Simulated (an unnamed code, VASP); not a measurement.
# One calculation of Al3P5, two programs

```xyz
8
Lattice="5.4923 0.0000 0.0000 0.0000 5.4923 0.0000 0.0000 0.0000 5.4923" Properties=species:S:1:pos:R:3 pbc="T T T"
Al    2.7461    0.0000    0.0000
Al    0.0000    2.7461    0.0000
Al    0.0000    0.0000    2.7461
P     0.0000    2.7461    2.7461
P     2.7461    0.0000    2.7461
P     2.7461    2.7461    0.0000
P     2.7461    2.7461    2.7461
P     0.0000    0.0000    0.0000
```

Alike in both runs: task relaxation of cell and atoms; functional PBE; k mesh 4 × 4 × 4; occupations gaussian, width 0.1 eV; no spin polarisation.

```csv
,VASP,unnamed code
version,VASP 6.6.1,unnamed code
potentials or method,"VASP PAW PBE potentials, release 64 (Al, P), cutoff 600 eV","scalar-relativistic, plane waves, PAW"
valence electrons in the cell,34,34
```

The unnamed code gave:

* gap on the k mesh at the Fermi level, each at its own relaxed structure (eV): none
* relaxed volume (Å³/atom): 16.09
* relaxed cell length with the largest relative difference (Å): 5.049

Task: Which values does VASP return?

Result: gap on the k mesh at the Fermi level, each at its own relaxed structure (eV): none; relaxed volume (Å³/atom): 16.05; relaxed cell length with the largest relative difference (Å): 5.045.

A gap of «none» marks a metal or a gap that the smearing closes.

Noted on VASP's run: the volume moved by over 15 %.

How long it took:

|  | VASP | unnamed code |
| --- | --- | --- |
| wall time | not given | 20 s |
| run on | 1 core | 1 thread |
| processor | Intel Xeon 6975P-C (Granite Rapids) | Intel Xeon Platinum 8259CL (Skylake/Cascade Lake) |
| launch command | `mpirun -np 1 vasp_std > vasp.out` | `dft run input.yaml --threads 1 --pin off --max-ram 2048MiB --backend cpu --events-out ev --progress --plain --runs-dir out` |

Each run was timed once on a shared host, so it is rough. The unnamed code's time covers its whole relaxation, of 6 steps. The unnamed code was a development build. These times show the scale of the cost.
